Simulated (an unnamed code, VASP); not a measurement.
## I in VASP and in the unnamed code

```
I
1.0
     4.34289    0.00000    0.00000
    -2.17144    3.76105    0.00000
     0.00000    0.00000   11.82819
I
4
Direct
  0.00000 0.00000 0.25000
  0.00000 0.00000 0.75000
  0.33333 0.66667 0.75000
  0.66667 0.33333 0.25000
```

Alike in both runs: task relaxation of cell and atoms; functional r2SCAN; k mesh 6 × 6 × 2; occupations gaussian, width 0.1 eV; no spin polarisation.

|  | VASP | unnamed code |
| --- | --- | --- |
| version | VASP 6.6.1 | unnamed code |
| potentials or method | VASP PAW PBE potentials, release 64 (I) | scalar-relativistic, plane waves, PAW |
| plane-wave cutoff (eV) | 600 | 500 |
| valence electrons in the cell | 28 | 68 |

The unnamed code gave:

| Item | Value |
| --- | --- |
| gap on the k mesh at the Fermi level, each at its own relaxed structure (eV) | none |
| relaxed volume (Å³/atom) | 56.98 |
| relaxed length of the cell vector where the two differ most in proportion (Å) | 8.604 |

**Question.** What did VASP give for the same quantities?

**Answer.** gap on the k mesh at the Fermi level, each at its own relaxed structure (eV): none; relaxed volume (Å³/atom): 78.64; relaxed length of the cell vector where the two differ most in proportion (Å): 11.817.

VASP's potentials were made for PBE, not for r2SCAN. A gap of «none» marks a metal or a gap that the smearing closes. One of these differences is far larger than is usual between the two programs; its cause wasn't traced. VASP's potentials hold 28 valence electrons a cell and the unnamed code's 68, so a difference there can come from the potentials and not from the codes.

Spin-orbit coupling is off throughout. Noted on VASP's run: the volume moved by over 15 %.
